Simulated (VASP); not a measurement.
# Na (P6_3/mmc) in VASP: a series of runs

Runs on Na. Level: LDA. Tasks: single point.

Program: VASP 6.6.1. These are calculated values, not measurements. Logs are shortened: lines on timing, memory, paths and dates and some standing lists are left out, and cuts for length are marked.

## (1) The cell of the first run

Symmetry: P6_3/mmc, No. 194, hexagonal system. The conventional cell has a = 3.308 Å, b = 3.308 Å, c = 5.358 Å, α = 90.00°, β = 90.00°, γ = 120.00°. Na (site symmetry -6m2) has 12 Na at 3.29 to 3.31 Å within 4.3 Å.

This isn't the form of Na at room conditions, which is bcc.

## (2) Single point, LDA (25.38 Å³/atom)

Contents of INCAR:

```
ALGO     = Normal         # electronic algorithm
EDIFF    = 1E-7           # SCF threshold, eV
ENCUT    = 520            # plane-wave cutoff, eV
ISIF     = 2              # what is computed and relaxed
ISMEAR   = -1             # smearing method
LASPH    = T              # aspherical terms in the spheres
LCHARG   = F              # write CHGCAR
LREAL    = F              # projectors in reciprocal space
LWAVE    = F              # write WAVECAR
NBANDS   = 14             # bands
NELM     = 80             # most SCF steps
PREC     = Accurate       # precision mode
SIGMA    = 0.05           # smearing width, eV
```

Contents of KPOINTS:

```
k-points
0
Gamma
  12 12 7
```

Contents of POSCAR:

```
Na
1.0
    3.3075478364      0.0000000000      0.0000000000
   -1.6537739182      2.8644204506      0.0000000000
    0.0000000000      0.0000000000      5.3582274951
Na
2
Direct
    0.3333333333      0.6666666667      0.2500000000
    0.6666666667      0.3333333333      0.7500000000
```

Potentials or basis: VASP PAW LDA potentials, release 64 (Na_pv).

The run is started by

```
cat potpaw_LDA.64/Na_pv/POTCAR > POTCAR
mpirun -np 1 vasp_std > vasp.out
```

OUTCAR:

```text
EDIFF = 1E-7
   ENCUT = 520
   ISIF = 2
   ISMEAR = -1
   LASPH = T
   LREAL = F
   NELM = 80
   PREC = Accurate

 ion  position               nearest neighbor table
   1  0.333  0.667  0.250-
   2  0.667  0.333  0.750-

  LATTYP: Found a hexagonal cell.
 ALAT       =     3.3075478364
 C/A-ratio  =     1.6200000000

  Lattice vectors:

 A1 = (   3.3075478364,   0.0000000000,   0.0000000000)
 A2 = (  -1.6537739182,   2.8644204506,   0.0000000000)
 A3 = (   0.0000000000,   0.0000000000,   5.3582274951)

Analysis of symmetry for initial positions (statically):
=====================================================================
 Subroutine PRICEL returns:
 Original cell was already a primitive cell.

 Routine SETGRP: Setting up the symmetry group for a
 hexagonal supercell.

 Subroutine GETGRP returns: Found 24 space group operations
 (whereof 12 operations were pure point group operations)
 out of a pool of 24 trial point group operations.

The static configuration has the point symmetry D_3d.
 The point group associated with its full space group is D_6h.

Analysis of symmetry for dynamics (positions and initial velocities):
=====================================================================
 Subroutine PRICEL returns:
 Original cell was already a primitive cell.

 Routine SETGRP: Setting up the symmetry group for a
 hexagonal supercell.

 Subroutine GETGRP returns: Found 24 space group operations
 (whereof 12 operations were pure point group operations)
 out of a pool of 24 trial point group operations.

The dynamic configuration has the point symmetry D_3d.
 The point group associated with its full space group is D_6h.

 Subroutine INISYM returns: Found 24 space group operations
 (whereof 12 operations are pure point group operations),
 and found     1 'primitive' translations

----------------------------------------------------------------------------------------

                                     Primitive cell

  volume of cell :      50.7650

  direct lattice vectors                    reciprocal lattice vectors
     3.307547836  0.000000000  0.000000000     0.302338787  0.174555380  0.000000000
    -1.653773918  2.864420451  0.000000000     0.000000000  0.349110760  0.000000000
     0.000000000  0.000000000  5.358227495     0.000000000  0.000000000  0.186628881

  length of vectors
     3.307547836  3.307547836  5.358227495     0.349110760  0.349110760  0.186628881

  position of ions in fractional coordinates (direct lattice)
     0.333333333  0.666666667  0.250000000
     0.666666667  0.333333333  0.750000000

  ion indices of the primitive-cell ions
   primitive index   ion index
                 1           1
                 2           2

----------------------------------------------------------------------------------------

 KPOINTS: k-points

Automatic generation of k-mesh.
 Grid dimensions read from file:
 generate k-points for:   12   12    7

 Generating k-lattice:

  Cartesian coordinates                     Fractional coordinates (reciprocal lattice)
     0.025194899  0.014546282  0.000000000     0.083333333 -0.000000000  0.000000000
     0.000000000  0.029092563  0.000000000     0.000000000  0.083333333  0.000000000
     0.000000000  0.000000000  0.026661269     0.000000000  0.000000000  0.142857143

  Length of vectors
     0.029092563  0.029092563  0.026661269

  Shift w.r.t. Gamma in fractional coordinates (k-lattice)
     0.000000000  0.000000000  0.000000000

 Subroutine IBZKPT returns following result:
 ===========================================

 Found     76 irreducible k-points:

 Following reciprocal coordinates:
            Coordinates               Weight
  0.000000  0.000000  0.000000      1.000000
  0.083333  0.000000  0.000000      6.000000
  0.166667  0.000000  0.000000      6.000000
  0.250000 -0.000000  0.000000      6.000000
  0.333333 -0.000000  0.000000      6.000000
  0.416667  0.000000  0.000000      6.000000
[... 16 lines left out ...]
  0.250000 -0.000000  0.142857     12.000000
  0.333333 -0.000000  0.142857     12.000000
 [... further k-points ...]
   k-points           NKPTS =     76   k-points in BZ     NKDIM =     76   number of bands    NBANDS=     14
   number of dos      NEDOS =    301   number of ions     NIONS =      2
   total plane-waves  NPLWV =  31360
   dimension x,y,z NGX =    28 NGY =   28 NGZ =   40
   dimension x,y,z NGXF=    56 NGYF=   56 NGZF=   80
   ions per type =               2
   NGX,Y,Z   is equivalent  to a cutoff of  14.07, 14.07, 12.41 a.u.
   NGXF,Y,Z  is equivalent  to a cutoff of  28.15, 28.15, 24.82 a.u.
 SYSTEM =  unknown system
   PREC   = accura    normal or accurate (medium, high low for compatibility)
   ISTART =      0    job   : 0-new  1-cont  2-samecut
   ICHARG =      2    charge: 1-file 2-atom 10-const
   ISPIN  =      1    spin polarized calculation?
   LNONCOLLINEAR =      F non collinear calculations
   LSORBIT =      F    spin-orbit coupling
   LASPH  =      T    aspherical Exc in radial PAW
   ENCUT  =  520.0 eV  38.22 Ry    6.18 a.u.   6.15  6.15  9.96*2*pi/ulx,y,z
   NELM   =     80;   NELMIN=  2; NELMDL= -5     # of ELM steps
   EDIFF  = 0.1E-06   stopping-criterion for ELM
   LREAL  =      F    real-space projection
   EDIFFG = 0.1E-05   stopping-criterion for IOM
   NSW    =      0    number of steps for IOM
   IBRION =     -1    ionic relax: 0-MD 1-quasi-New 2-CG
   NFREE  =      0    steps in history (QN), initial steepest desc. (CG)
   ISIF   =      2    stress and relaxation
   ISYM   =      2    0-nonsym 1-usesym 2-fastsym
   POTIM  = 0.5000    time-step for ionic-motion
   TEBEG  =    0.0;   TEEND  =   0.0 temperature during run
   PSTRESS=    0.0 pullay stress
   NELECT =      14.0000    total number of electrons
   NUPDOWN=      -1.0000    fix difference up-down
   EMIN   =  10.00;   EMAX   =-10.00  energy-range for DOS
   EFERMI =   0.00;   METHOD = LEGACY
   ISMEAR =    -1;   SIGMA  =   0.05  broadening in eV -4-tet -1-fermi 0-gaus
   EFERMI_NEDOS =   21; number of points for ismear=-14 and -15
   IALGO  =     38    algorithm
   IMIX   =      4    mixing-type and parameters
     AMIX     =   0.40;   BMIX     =  1.00
     AMIX_MAG =   1.60;   BMIX_MAG =  1.00
  volume/ion in A,a.u.               =      25.38       171.29
  Fermi-wavevector in a.u.,A,eV,Ry     =   1.065605  2.013701 15.449600  1.135514
  Thomas-Fermi vector in A             =   2.201162
   LORBIT       =      0    0 simple, 1 ext, 2 COOP (PROOUT), +10 PAW based schemes
   GGA     = CA    functional components
   LHFCALC =     F    Hartree Fock is set to
   AEXX    =    0.0000 exact exchange contribution
   IVDW    =     0    specifies the selected vdW correction
   LEPSILON=     F    determine dielectric tensor
   LRPA    =     F    only Hartree local field effects (RPA)
 non-spin polarized calculation
  energy-cutoff  :      520.00
  volume of cell :       50.76
 maximum number of plane-waves:      1387
 NGX is ok and might be reduce to    28

 number of electron      13.9999984 magnetization

 Free energy of the ion-electron system (eV)
  ---------------------------------------------------
  ext. energy  EPLUGINS =         0.00000000
  ---------------------------------------------------
  free energy    TOTEN  =        -2.74656226 eV

  energy without entropy =       -2.74020197  energy(sigma->0) =       -2.74338211

 E-fermi :   1.4830     XC(G=0):  -7.8915

 val. band max:        1.4680265551   @ k =   0.1667   0.1667   0.2857
 cond. band min:       1.4892331990   @ k =   0.0833   0.0833   0.1429
 fundamental gap:      0.0212066440
 Fermi energy:         1.4830409579

 k-point     1 :       0.0000    0.0000    0.0000
  band No.  band energies     occupation
      1     -23.4082      2.00000
      2     -23.2929      2.00000
      3     -23.2929      2.00000
      4     -23.2755      2.00000
      5     -23.2755      2.00000
      6     -23.2752      2.00000
      7      -2.7112      2.00000
      8       2.1509      0.00000
      9       2.8462      0.00000
     10      13.5884      0.00000
     11      13.5884      0.00000
     12      14.2585      0.00000
     13      14.4273      0.00000
     14      14.4273      0.00000

 k-point     2 :       0.0833    0.0000    0.0000
  band No.  band energies     occupation
      1     -23.4051      2.00000
      2     -23.2992      2.00000
      3     -23.2949      2.00000
      4     -23.2822      2.00000
      5     -23.2764      2.00000
      6     -23.2763      2.00000
      7      -2.5769      2.00000
      8       2.2594      0.00000
      9       2.9733      0.00000
     10      11.6779      0.00000
     11      12.9077      0.00000
     12      13.4266      0.00000
     13      15.2023      0.00000
     14      15.2900      0.00000

 k-point     3 :       0.1667    0.0000    0.0000
  band No.  band energies     occupation
      1     -23.3964      2.00000
      2     -23.3170      2.00000
      3     -23.3003      2.00000
      4     -23.3002      2.00000
      5     -23.2796      2.00000
      6     -23.2791      2.00000
      7      -2.1771      2.00000
      8       2.5859      0.00000
      9       3.3447      0.00000
     10       9.4261      0.00000
     11      12.0791      0.00000
     12      12.0921      0.00000
     13      13.4909      0.00000
     14      15.3501      0.00000
[... 324 lines left out ...]
 k-point    23 :       0.2500   -0.0000    0.1429
  band No.  band energies     occupation
      1     -23.3818      2.00000
      2     -23.3384      2.00000
      3     -23.3275      2.00000
      4     -23.3063      2.00000
      5     -23.2866      2.00000
      6     -23.2843      2.00000
      7      -1.4120      2.00000
      8       2.1932      0.00000
      9       4.9960      0.00000
     10       7.4675      0.00000
     11      10.1823      0.00000
     12      11.5188      0.00000
     13      11.7290      0.00000
     14      14.2577      0.00000

 k-point    24 :       0.3333   -0.0000    0.1429
  band No.  band energies     occupation
      1     -23.3787      2.00000
      2     -23.3562      2.00000
      3     -23.3470      2.00000
      4     -23.3132      2.00000
      5     -23.2931      2.00000
      6     -23.2885      2.00000
      7      -0.5162      2.00000
      8       2.9874      0.00000
      9       5.0302      0.00000
     10       6.2979      0.00000
     11       8.4492      0.00000
     12      10.4361      0.00000
     13      11.0495      0.00000
     14      13.6151      0.00000

 [... further k-points ...]

------------------------ aborting loop because EDIFF is reached ----------------------------------------

  FORCE on cell =-STRESS in cart. coord.  units (eV):
  Direction    XX          YY          ZZ          XY          YZ          ZX
  --------------------------------------------------------------------------------------
  -------------------------------------------------------------------------------------
  Total        1.3197787      1.3197787      1.3111741     -0.0000000      0.0000000      0.0000000
  in kB       41.6531296     41.6531296     41.3815621     -0.0000000      0.0000000      0.0000000
  external PRESSURE =      41.5626071 kB  Pullay stress =       0.0000000 kB

 VOLUME and BASIS-vectors are now :
 -----------------------------------------------------------------------------
  energy-cutoff  :      520.00
  volume of cell :       50.76
      direct lattice vectors                 reciprocal lattice vectors
     3.307547836  0.000000000  0.000000000     0.302338787  0.174555380  0.000000000
    -1.653773918  2.864420451  0.000000000     0.000000000  0.349110760  0.000000000
     0.000000000  0.000000000  5.358227495     0.000000000  0.000000000  0.186628881

 POSITION                                       TOTAL-FORCE (eV/Angst)
 -----------------------------------------------------------------------------------
     -0.00000      1.90961      1.33956         0.000000      0.000000      0.000000
      1.65377      0.95481      4.01867         0.000000     -0.000000      0.000000
 -----------------------------------------------------------------------------------
    total drift:                               -0.000000      0.000000     -0.000000

  FREE ENERGIE OF THE ION-ELECTRON SYSTEM (eV)
  ---------------------------------------------------
  free  energy   TOTEN  =        -2.7465622553 eV

  energy  without entropy=       -2.7402019688  energy(sigma->0) =       -2.74338211
```

It took 78 s on 1 thread of Oxide Virtual Turin-like, shared host; peak memory 0.13 GiB.

Results:

```yaml
Free_energy: -2.7466 eV
Pressure: 4.2 GPa
Band_gap_on_the_k_mesh: zero (bands 7 and 8 overlap by 4.72 eV)
```

Levels at points of the mesh, in eV from the Fermi level:
| k point | band 3 | band 4 | band 5 | band 6 | band 7 | band 8 | band 9 | band 10 | band 11 | band 12 |
| --- | --- | --- | --- | --- | --- | --- | --- | --- | --- | --- |
| (0.00, 0.00, 0.00) | -24.78 | -24.76 | -24.76 | -24.76 | -4.19 | 0.67 | 1.36 | 12.11 | 12.11 | 12.78 |
| (0.50, 0.00, 0.00) | -24.83 | -24.80 | -24.79 | -24.77 | 0.21 | 0.49 | 4.49 | 4.86 | 5.66 | 5.69 |

Caveat: the cell stands under pressure.

## (3) Single point, LDA

This run uses another cell than the first one, of 28.05 Å³/atom.

Contents of INCAR:

```
SYSTEM = Na
PREC = Accurate
ENCUT = 520
EDIFF = 1E-6
ISMEAR = -1
SIGMA = 0.05
LREAL = .False.
LASPH = .True.
NELM = 60
ALGO = Normal
ISIF = 2
LWAVE = .False.
LCHARG = .False.
NBANDS = 14
```

Contents of KPOINTS:

```
Automatic mesh
0
Gamma
  12 12 7
  0 0 0
```

Contents of POSCAR:

```
Na
1.0
    3.4197526803      0.0000000000      0.0000000000
   -1.7098763402      2.9615926958      0.0000000000
    0.0000000000      0.0000000000      5.5399993422
Na
2
Direct
    0.3333333333      0.6666666667      0.2500000000
    0.6666666667      0.3333333333      0.7500000000
```

Potentials or basis: VASP PAW LDA potentials, release 64 (Na_pv).

The run is started by

```
cat potpaw_LDA.64/Na_pv/POTCAR > POTCAR
mpirun -np 1 vasp_std > vasp.out
```

Wall time 72 s (1 thread of Oxide Virtual Turin-like, shared host); peak memory 0.13 GiB.

It converged, with:

```
Free energy            : -2.8503 eV
Pressure               : 2.2 GPa
Band gap on the k mesh : zero (bands 7 and 8 overlap by 4.50 eV)
```

Levels at points of the mesh, in eV from the Fermi level:
| k point | band 3 | band 4 | band 5 | band 6 | band 7 | band 8 | band 9 | band 10 | band 11 | band 12 |
| --- | --- | --- | --- | --- | --- | --- | --- | --- | --- | --- |
| (0.00, 0.00, 0.00) | -24.79 | -24.78 | -24.78 | -24.78 | -3.93 | 0.65 | 1.25 | 11.49 | 11.49 | 12.14 |
| (0.50, 0.00, 0.00) | -24.83 | -24.81 | -24.80 | -24.79 | 0.22 | 0.44 | 4.34 | 4.58 | 5.30 | 5.38 |

The gap in the log of VASP goes by the Fermi energy; the results here count the filled bands.